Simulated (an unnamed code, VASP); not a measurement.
One calculation of NiMoIrPdW, two programs

The input INCAR:

```
ALGO     = Normal         # electronic algorithm
EDIFF    = 1E-6           # SCF threshold, eV
EDIFFG   = -0.02          # ionic threshold
ENCUT    = 600            # plane-wave cutoff, eV
GGA      = PS             # functional
IBRION   = 2              # ionic algorithm
ISIF     = 3              # what is computed and relaxed
ISMEAR   = -1             # smearing method
ISPIN    = 2              # spin polarisation
LASPH    = True           # aspherical terms in the spheres
LCHARG   = False          # write CHGCAR
LMAXMIX  = 4              # l up to which the mixer works
LORBIT   = 11             # projections on sites
LREAL    = False          # projectors in reciprocal space
LWAVE    = False          # write WAVECAR
MAGMOM   = 1 1 0 0.6 0    # initial moments
NELM     = 150            # most SCF steps
NSW      = 80             # ionic steps
PREC     = Accurate       # precision mode
SIGMA    = 0.05           # smearing width, eV
```

KPOINTS

```
k-points
0
Gamma
  7 7 2
```

Contents of POSCAR:

```
NiMoIrPdW
1.0
    2.3446000000     -1.4313800000      0.0090600000
    2.3446000000      1.4313800000      0.0090600000
   -2.2060000000      0.0000000000     10.9237400000
Ni Mo Pd Ir W
1 1 1 1 1
Direct
    0.4983800000      0.4983800000      0.2952500000
    0.3177300000      0.3177300000      0.9120700000
    0.2473300000      0.2473300000      0.4906100000
    0.7498200000      0.7498200000      0.1080200000
    0.6867300000      0.6867300000      0.6940600000
```

File input.yaml:

```yaml
crystal:
  lattice:
    - [2.3446, -1.43138, 0.00906]
    - [2.3446, 1.43138, 0.00906]
    - [-2.206, 0.0, 10.92374]
  atoms:
    - { symbol: Ni, position: [0.49838, 0.49838, 0.29525], spin: 1.0 }
    - { symbol: Mo, position: [0.31773, 0.31773, 0.91207], spin: 1.0 }
    - { symbol: Pd, position: [0.24733, 0.24733, 0.49061] }
    - { symbol: Ir, position: [0.74982, 0.74982, 0.10802], spin: 0.6 }
    - { symbol: W, position: [0.68673, 0.68673, 0.69406] }
kpoints:
  mp_grid: { grid: [7, 7, 2] }
scf:
  occupations: { method: fermi_dirac, width: 0.05 }
hamiltonian:
  xc: pbesol
  pseudopotentials: { kind: all_electron, datasets: crystal }
magnetization:
  spin_polarized: true
output:
  forces: true
  stress: true
relax:
  f_tol: 0.02
  max_steps: 60
  cell: {}
```

Alike in both runs: task relaxation of cell and atoms; functional PBEsol; k mesh 7 × 7 × 2; occupations fermi-dirac, width 0.05 eV; collinear spin.

|  | VASP | unnamed code |
| --- | --- | --- |
| version | VASP 6.6.1 | unnamed code |
| potentials or method | VASP PAW PBE potentials, release 64 (Ni, Mo_sv, Pd, Ir, W_sv), cutoff 600 eV | all-electron PAW datasets made for the crystal |

The unnamed code gave:

- net moment per atom (μB): 0.06
- size of the moment on the site where the two differ most (μB): 0.29
- relaxed volume (Å³/atom): 14.16
- relaxed length of the cell vector where the two differ most in proportion (Å): 11.037

Problem. Which values does VASP return?

Solution. net moment per atom (μB): 0.00; size of the moment on the site where the two differ most (μB): 0.00; relaxed volume (Å³/atom): 14.18; relaxed length of the cell vector where the two differ most in proportion (Å): 11.043.

VASP's potentials were made for PBE, not for PBEsol. Site moments also hang on the region over which each program counts them. The unnamed code ran all-electron here, and VASP with PAW potentials.

The k mesh is coarse, so the values compare programs but aren't converged. Spin-orbit coupling is off throughout. Noted on the unnamed code's run: the k mesh is thin for a metal, which can move the energy by tens of meV per atom.

How long it took:

- unnamed code: 135 s of wall time on 8 threads of an AMD EPYC 9R45 (Zen 5), started by `dft run input.yaml --threads 8 --pin off --max-ram 24576MiB --backend cpu --events-out ev --progress --plain --runs-dir out`.

Each time is that of a single run on a host shared with other jobs, which can slow it. The unnamed code's time covers its whole relaxation, of 7 steps. The unnamed code was a development build. These times show the scale of the cost.
